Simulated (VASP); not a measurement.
## MgO: single point with PBE

The system is MgO.

```
CELL_PARAMETERS angstrom
3.28822 0.00000 0.00000
-1.64411 2.84768 0.00000
0.00000 0.00000 5.03437
ATOMIC_POSITIONS crystal
Mg 0.33333 0.66667 0.99016
Mg 0.66667 0.33333 0.49016
O 0.33333 0.66667 0.38484
O 0.66667 0.33333 0.88484
```

```yaml
Program: VASP 6.6.1
Task: single point
Functional: PBE
Potentials_or_basis: VASP PAW PBE potentials, release 64 (Mg, O)
Cutoff: 520 eV
k_mesh: 12 × 12 × 6
Occupations: fermi-dirac, width 0.02 eV
Spin: no spin polarisation
Dipole_correction: no
Further_INCAR_settings: ALGO = Normal; EDIFF = 1e-07; NBANDS = 16
```

The pressure is 3.5 GPa and the largest force is 0.015 eV/Å. The band gap on the k mesh is 3.54 eV.

Forces on the atoms (eV/Å):
```
Mg   0.000  0.000 -0.015
Mg   0.000  0.000 -0.015
O    0.000  0.000  0.015
O    0.000  0.000  0.015
```

Levels at points of the mesh, in eV from the valence-band top:
| k point | band 4 | band 5 | band 6 | band 7 | band 8 | band 9 | band 10 | band 11 | band 12 | band 13 |
| --- | --- | --- | --- | --- | --- | --- | --- | --- | --- | --- |
| (0.00, 0.00, 0.00) | -0.68 | -0.68 | -0.36 | -0.36 | 0.00 | 3.54 | 8.57 | 10.31 | 14.29 | 14.29 |
| (0.50, 0.00, 0.00) | -2.17 | -1.70 | -1.21 | -0.79 | -0.46 | 7.87 | 8.08 | 9.30 | 10.79 | 13.00 |
| (0.00, 0.00, 0.50) | -2.00 | -0.52 | -0.52 | -0.52 | -0.52 | 6.02 | 6.02 | 13.19 | 13.19 | 14.78 |
| (0.50, 0.00, 0.50) | -3.08 | -0.86 | -0.86 | -0.69 | -0.69 | 7.43 | 7.43 | 10.87 | 10.87 | 13.69 |

It took 31 s on 1 thread of Intel(R) Xeon(R) Platinum 8375C CPU @ 2.90GHz (Ice Lake), on a shared host, peak memory 0.19 GiB.

Caveat: the cell stands under pressure; the structure was generated, so it needn't be the stable form of MgO. A k mesh can miss the band edges.
